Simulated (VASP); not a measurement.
# MoS2 (R3m) in VASP: single point with PBE

Aim: the single point of MoS2 with PBE.

All numbers are computed with VASP 6.6.1; they aren't measurements. Logs are shortened: lines on timing, memory, paths and dates and some standing lists are left out, and cuts for length are marked.

**1. The cell of the first run**

The structure is trigonal, space group R3m (No. 160). The conventional cell has a = 3.175 Å, b = 3.175 Å, c = 18.582 Å, α = 90.00°, β = 90.00°, γ = 120.00°. Within 3.2 Å of Mo (site symmetry 3m) lie 6 S at 2.40 Å and 6 Mo at 3.18 Å. Within 3.2 Å of S (site symmetry 3m) lie 3 Mo at 2.40 Å and 7 S at 3.11 to 3.18 Å. S (site symmetry 3m) has 3 Mo at 2.40 Å and 7 S at 3.11 to 3.18 Å within 3.2 Å.

**2. Single point, PBE**

Input file INCAR:

```
SYSTEM = MoS2
PREC     = Accurate       ! precision mode
ENCUT    = 500            ! plane-wave cutoff, eV
EDIFF    = 1E-6           ! SCF threshold, eV
ISMEAR   = 0              ! smearing method
SIGMA    = 0.01           ! smearing width, eV
LREAL    = .False.        ! projectors in reciprocal space
LASPH    = .True.         ! aspherical terms in the spheres
NELM     = 120            ! most SCF steps
ALGO     = Normal         ! electronic algorithm
ISIF     = 2              ! what is computed and relaxed
LWAVE    = .False.        ! write WAVECAR
LCHARG   = .False.        ! write CHGCAR
GGA      = PE             ! functional
NBANDS   = 20             ! bands
GGA_COMPAT= .False.
```

Input file KPOINTS:

```
Automatic mesh
0
Gamma
  6 6 6
  0 0 0
```

Input file POSCAR:

```
MoS2
1.0
    1.5875903418      0.9165957112      6.1939280997
   -1.5875903418      0.9165957112      6.1939280997
    0.0000000000     -1.8331914224      6.1939280997
Mo S
1 2
Direct
    0.0000965174      0.0000965174      0.0000965174
    0.2497906780      0.2497906780      0.2497906780
    0.4171128046      0.4171128046      0.4171128046
```

Potentials or basis: VASP PAW PBE potentials, release 64 (Mo_sv, S).

Started as:

```
$ cat potpaw_PBE.64/Mo_sv/POTCAR potpaw_PBE.64/S/POTCAR > POTCAR
$ mpirun -np 1 vasp_std > vasp.out
```

OUTCAR:

```text
SYSTEM = MoS2
   PREC = Accurate
   ENCUT = 500
   EDIFF = 1E-6
   ISMEAR = 0
   LREAL = .False.
   LASPH = .True.
   NELM = 120
   ISIF = 2
   GGA = PE

 ion  position               nearest neighbor table
   1  0.000  0.000  0.000-   2 2.40   2 2.40   2 2.40   3 2.40   3 2.40   3 2.40
   2  0.250  0.250  0.250-   1 2.40   1 2.40   1 2.40
   3  0.417  0.417  0.417-   1 2.40   1 2.40   1 2.40

  LATTYP: Found a trigonal (rhomboedric) cell.
 ALAT       =     6.4595151595
 COS(alpha) =     0.8791888416

  Lattice vectors:

 A1 = (   1.5875903418,   0.9165957112,   6.1939280997)
 A2 = (  -1.5875903418,   0.9165957112,   6.1939280997)
 A3 = (   0.0000000000,  -1.8331914224,   6.1939280997)

Analysis of symmetry for initial positions (statically):
=====================================================================
 Subroutine PRICEL returns:
 Original cell was already a primitive cell.

 Routine SETGRP: Setting up the symmetry group for a
 trigonal (rhombohedral) supercell.

 Subroutine GETGRP returns: Found  6 space group operations
 (whereof  6 operations were pure point group operations)
 out of a pool of 12 trial point group operations.

The static configuration has the point symmetry C_3v.

Analysis of symmetry for dynamics (positions and initial velocities):
=====================================================================
 Subroutine PRICEL returns:
 Original cell was already a primitive cell.

 Routine SETGRP: Setting up the symmetry group for a
 trigonal (rhombohedral) supercell.

 Subroutine GETGRP returns: Found  6 space group operations
 (whereof  6 operations were pure point group operations)
 out of a pool of 12 trial point group operations.

The dynamic configuration has the point symmetry C_3v.

 Subroutine INISYM returns: Found  6 space group operations
 (whereof  6 operations are pure point group operations),
 and found     1 'primitive' translations

----------------------------------------------------------------------------------------

                                     Primitive cell

  volume of cell :      54.0796

  direct lattice vectors                    reciprocal lattice vectors
     1.587590342  0.916595711  6.193928100     0.314942707  0.181832257  0.053816145
    -1.587590342  0.916595711  6.193928100    -0.314942707  0.181832257  0.053816145
     0.000000000 -1.833191422  6.193928100     0.000000000 -0.363664513  0.053816145

  length of vectors
     6.459515159  6.459515159  6.459515159     0.367624885  0.367624885  0.367624885

  position of ions in fractional coordinates (direct lattice)
     0.000096517  0.000096517  0.000096517
     0.249790678  0.249790678  0.249790678
     0.417112805  0.417112805  0.417112805

  ion indices of the primitive-cell ions
   primitive index   ion index
                 1           1
                 2           2
                 3           3

----------------------------------------------------------------------------------------

 KPOINTS: Automatic mesh

Automatic generation of k-mesh.
 Grid dimensions read from file:
 generate k-points for:    6    6    6

 Generating k-lattice:

  Cartesian coordinates                     Fractional coordinates (reciprocal lattice)
     0.052490451  0.030305376  0.008969358     0.166666667 -0.000000000 -0.000000000
    -0.052490451  0.030305376  0.008969358    -0.000000000  0.166666667 -0.000000000
     0.000000000 -0.060610752  0.008969358    -0.000000000 -0.000000000  0.166666667

  Length of vectors
     0.061270814  0.061270814  0.061270814

  Shift w.r.t. Gamma in fractional coordinates (k-lattice)
     0.000000000  0.000000000  0.000000000

 Subroutine IBZKPT returns following result:
 ===========================================

 Found     32 irreducible k-points:

 Following reciprocal coordinates:
            Coordinates               Weight
  0.000000  0.000000  0.000000      1.000000
  0.166667  0.000000  0.000000      6.000000
  0.333333  0.000000  0.000000      6.000000
  0.500000  0.000000  0.000000      3.000000
  0.166667  0.166667  0.000000      6.000000
  0.333333  0.166667 -0.000000     12.000000
[... 16 lines left out ...]
  0.500000  0.500000  0.166667      6.000000
 -0.333333  0.500000  0.166667     12.000000
 [... further k-points ...]
   k-points           NKPTS =     32   k-points in BZ     NKDIM =     32   number of bands    NBANDS=     20
   number of dos      NEDOS =    301   number of ions     NIONS =      3
   total plane-waves  NPLWV = 110592
   dimension x,y,z NGX =    48 NGY =   48 NGZ =   48
   dimension x,y,z NGXF=    96 NGYF=   96 NGZF=   96
   ions per type =               1   2
   NGX,Y,Z   is equivalent  to a cutoff of  12.35, 12.35, 12.35 a.u.
   NGXF,Y,Z  is equivalent  to a cutoff of  24.71, 24.71, 24.71 a.u.
 SYSTEM =  MoS2
   PREC   = accura    normal or accurate (medium, high low for compatibility)
   ISTART =      0    job   : 0-new  1-cont  2-samecut
   ICHARG =      2    charge: 1-file 2-atom 10-const
   ISPIN  =      1    spin polarized calculation?
   LNONCOLLINEAR =      F non collinear calculations
   LSORBIT =      F    spin-orbit coupling
   LASPH  =      T    aspherical Exc in radial PAW
   ENCUT  =  500.0 eV  36.75 Ry    6.06 a.u.  11.78 11.78 11.78*2*pi/ulx,y,z
   NELM   =    120;   NELMIN=  2; NELMDL= -5     # of ELM steps
   EDIFF  = 0.1E-05   stopping-criterion for ELM
   LREAL  =      F    real-space projection
   EDIFFG = 0.1E-04   stopping-criterion for IOM
   NSW    =      0    number of steps for IOM
   IBRION =     -1    ionic relax: 0-MD 1-quasi-New 2-CG
   NFREE  =      0    steps in history (QN), initial steepest desc. (CG)
   ISIF   =      2    stress and relaxation
   ISYM   =      2    0-nonsym 1-usesym 2-fastsym
   POTIM  = 0.5000    time-step for ionic-motion
   TEBEG  =    0.0;   TEEND  =   0.0 temperature during run
   PSTRESS=    0.0 pullay stress
   NELECT =      26.0000    total number of electrons
   NUPDOWN=      -1.0000    fix difference up-down
   EMIN   =  10.00;   EMAX   =-10.00  energy-range for DOS
   EFERMI =   0.00;   METHOD = LEGACY
   ISMEAR =     0;   SIGMA  =   0.01  broadening in eV -4-tet -1-fermi 0-gaus
   EFERMI_NEDOS =   21; number of points for ismear=-14 and -15
   IALGO  =     38    algorithm
   IMIX   =      4    mixing-type and parameters
     AMIX     =   0.40;   BMIX     =  1.00
     AMIX_MAG =   1.60;   BMIX_MAG =  1.00
  volume/ion in A,a.u.               =      18.03       121.65
  Fermi-wavevector in a.u.,A,eV,Ry     =   1.282492  2.423559 22.378674  1.644786
  Thomas-Fermi vector in A             =   2.414800
   LORBIT       =      0    0 simple, 1 ext, 2 COOP (PROOUT), +10 PAW based schemes
   GGA     = PE    functional components
   LHFCALC =     F    Hartree Fock is set to
   AEXX    =    0.0000 exact exchange contribution
   IVDW    =     0    specifies the selected vdW correction
   LEPSILON=     F    determine dielectric tensor
   LRPA    =     F    only Hartree local field effects (RPA)
 non-spin polarized calculation
 Gauss-broadening in eV      SIGMA  =   0.01
  energy-cutoff  :      500.00
  volume of cell :       54.08
 maximum number of plane-waves:      1384
   NGX = 23   NGY = 23   NGZ = 23

 number of electron      25.9999998 magnetization

 Free energy of the ion-electron system (eV)
  ---------------------------------------------------
  ext. energy  EPLUGINS =         0.00000000
  ---------------------------------------------------
  free energy    TOTEN  =       -21.81286095 eV

  energy without entropy =      -21.81286095  energy(sigma->0) =      -21.81286095

 E-fermi :   7.6314     XC(G=0): -10.7471

 val. band max:        7.3988630258   @ k =   0.5000   0.5000   0.5000
 cond. band min:       8.3676090172   @ k =  -0.1667   0.1667   0.0000
 fundamental gap:      0.9687459914
 Fermi energy:         7.6314302154

 k-point     1 :       0.0000    0.0000    0.0000
  band No.  band energies     occupation
      1     -54.1368      2.00000
      2     -28.2885      2.00000
      3     -28.0723      2.00000
      4     -28.0723      2.00000
      5      -7.5591      2.00000
      6      -5.9111      2.00000
[... 12 lines left out ...]
     19      15.5266      0.00000
     20      15.8816      0.00000

 k-point     2 :       0.1667    0.0000    0.0000
  band No.  band energies     occupation
      1     -54.1271      2.00000
      2     -28.2693      2.00000
      3     -28.1699      2.00000
      4     -28.0945      2.00000
      5      -7.1513      2.00000
      6      -5.7816      2.00000
[... 12 lines left out ...]
     19      16.0246      0.00000
     20      16.5694      0.00000

 k-point     3 :       0.3333    0.0000    0.0000
  band No.  band energies     occupation
      1     -54.1077      2.00000
      2     -28.3607      2.00000
      3     -28.2306      2.00000
      4     -28.1387      2.00000
      5      -6.1937      2.00000
      6      -5.4835      2.00000
[... 12 lines left out ...]
     19      14.8218      0.00000
     20      15.2216      0.00000

 k-point     4 :       0.5000    0.0000    0.0000
  band No.  band energies     occupation
      1     -54.0980      2.00000
      2     -28.4541      2.00000
      3     -28.2112      2.00000
      4     -28.1607      2.00000
      5      -5.5882      2.00000
      6      -5.3148      2.00000
[... 12 lines left out ...]
     19      14.2553      0.00000
     20      14.8014      0.00000

 k-point     5 :       0.1667    0.1667    0.0000
  band No.  band energies     occupation
      1     -54.1271      2.00000
      2     -28.2693      2.00000
      3     -28.1699      2.00000
      4     -28.0945      2.00000
      5      -7.1349      2.00000
      6      -5.8095      2.00000
[... 12 lines left out ...]
     19      16.0888      0.00000
     20      16.4726      0.00000
[... 353 lines left out ...]
      6      -5.3706      2.00000
[... 12 lines left out ...]
     19      15.8396      0.00000
     20      16.0703      0.00000

 k-point    22 :      -0.1667    0.3333    0.1667
  band No.  band energies     occupation
      1     -54.0980      2.00000
      2     -28.4065      2.00000
      3     -28.2112      2.00000
      4     -28.2102      2.00000
      5      -5.6060      2.00000
      6      -5.3047      2.00000
[... 12 lines left out ...]
     19      15.5043      0.00000
     20      16.0779      0.00000

 k-point    23 :       0.5000    0.5000    0.1667
  band No.  band energies     occupation
      1     -54.1077      2.00000
      2     -28.3607      2.00000
      3     -28.2307      2.00000
      4     -28.1387      2.00000
      5      -6.0478      2.00000
      6      -5.6654      2.00000
[... 12 lines left out ...]
     19      15.0658      0.00000
     20      15.9990      0.00000

 k-point    24 :      -0.3333    0.5000    0.1667
  band No.  band energies     occupation
      1     -54.0980      2.00000
      2     -28.4065      2.00000
      3     -28.2113      2.00000
      4     -28.2102      2.00000
      5      -5.5097      2.00000
      6      -5.4096      2.00000
[... 12 lines left out ...]
     19      15.5691      0.00000
     20      15.9409      0.00000

 [... further k-points ...]
[... 5 lines left out ...]
  --------------------------------------------------------------------------------------
  -------------------------------------------------------------------------------------
  Total        0.6112412      0.6112412      1.0692196      0.0000000      0.0000000      0.0000000
  in kB       18.1087930     18.1087930     31.6769830      0.0000000      0.0000000      0.0000000
  external PRESSURE =      22.6315230 kB  Pullay stress =       0.0000000 kB

 VOLUME and BASIS-vectors are now :
 -----------------------------------------------------------------------------
  energy-cutoff  :      500.00
  volume of cell :       54.08
      direct lattice vectors                 reciprocal lattice vectors
     1.587590342  0.916595711  6.193928100     0.314942707  0.181832257  0.053816145
    -1.587590342  0.916595711  6.193928100    -0.314942707  0.181832257  0.053816145
     0.000000000 -1.833191422  6.193928100     0.000000000 -0.363664513  0.053816145

 POSITION                                       TOTAL-FORCE (eV/Angst)
 -----------------------------------------------------------------------------------
      0.00000      0.00000      0.00179         0.000000      0.000000      0.001380
      0.00000      0.00000      4.64156         0.000000      0.000000     -0.102821
      0.00000      0.00000      7.75070         0.000000      0.000000      0.101441
 -----------------------------------------------------------------------------------
    total drift:                               -0.000000      0.000000      0.000005

  FREE ENERGIE OF THE ION-ELECTRON SYSTEM (eV)
  ---------------------------------------------------
  free  energy   TOTEN  =       -21.8128609451 eV

  energy  without entropy=      -21.8128609451  energy(sigma->0) =      -21.81286095
```

Run time: 78 s. Hardware: 1 thread of Intel Xeon 8481C, shared host; peak memory 0.31 GiB.

Results:

```yaml
Free_energy: -21.8129 eV
Pressure: 2.3 GPa
Largest_force: 0.103 eV/Å
Band_gap_on_the_k_mesh: 0.97 eV (least direct gap 1.69 eV)
```

Forces on the atoms (eV/Å):
```
Mo   0.000  0.000  0.001
S    0.000  0.000 -0.103
S    0.000  0.000  0.101
```

A k mesh can miss the band edges. A hybrid or GW would open this gap; PBE tends to underestimate it.
